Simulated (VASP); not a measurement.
A run of VASP 6.6.1 is set up as follows.

File INCAR:

```
SYSTEM = VN2
ALGO     = Normal         ! electronic algorithm
EDIFF    = 1E-6           ! SCF threshold, eV
ENCUT    = 520            ! plane-wave cutoff, eV
GGA      = PS             ! functional
ISIF     = 2              ! what is computed and relaxed
ISMEAR   = 1              ! smearing method
LASPH    = .True.         ! aspherical terms in the spheres
LCHARG   = .True.         ! write CHGCAR
LELF     = .True.         ! ELF
LREAL    = .False.        ! projectors in reciprocal space
LVHAR    = .True.       
LWAVE    = .False.        ! write WAVECAR
NBANDS   = 32             ! bands
NELM     = 80             ! most SCF steps
PREC     = Accurate       ! precision mode
SIGMA    = 0.05           ! smearing width, eV
```

The input KPOINTS:

```
k-points
0
Gamma
  12 12 12
  0 0 0
```

File POSCAR:

```
VN2
1.0
   -2.1507500000      2.1507500000      2.4913500000
    2.1507500000     -2.1507500000      2.4913500000
    2.1507500000      2.1507500000     -2.4913500000
V N
2 4
Direct
    0.2500000000      0.2500000000      0.0000000000
    0.7500000000      0.7500000000      0.0000000000
    0.1151000000      0.6151000000      0.7302000000
    0.6151000000      0.8849000000      0.5000000000
    0.8849000000      0.3849000000      0.2698000000
    0.3849000000      0.1151000000      0.5000000000
```

Potentials or basis: VASP PAW PBE potentials, release 64 (V_sv, N).

Launch:

```console
$ cat potpaw_PBE.64/V_sv/POTCAR potpaw_PBE.64/N/POTCAR > POTCAR
$ mpirun -np 1 vasp_std > vasp.out
```

Task: Predict the largest force.

Result: 0.383 eV/Å.

Task: Predict the band gap on the k mesh.

Result: Zero (band 23 reaches 11.56 eV, above the bottom of band 24 at 11.20 eV).

Task: Predict the pressure.

Result: -10.9 GPa.

Forces in eV/Å, atoms in the order of the input:
```
V    0.000  0.000  0.000
V    0.000  0.000  0.000
N   -0.271 -0.271  0.000
N    0.271 -0.271  0.000
N    0.271  0.271  0.000
N   -0.271  0.271  0.000
```

Caveat: the PAW data sets were made with another functional, which shifts forces and pressure a little; the run has no spin polarisation. With open d or f shells a metallic result of PBEsol can be an artefact of self-interaction; +U or a hybrid may open a gap.

Run time: the PBEsol single point behind this (6 atoms in its input) needed 2 min of wall time on one MPI rank of Intel Xeon 6975P-C (Granite Rapids). The host was shared with other jobs, which can slow a run.
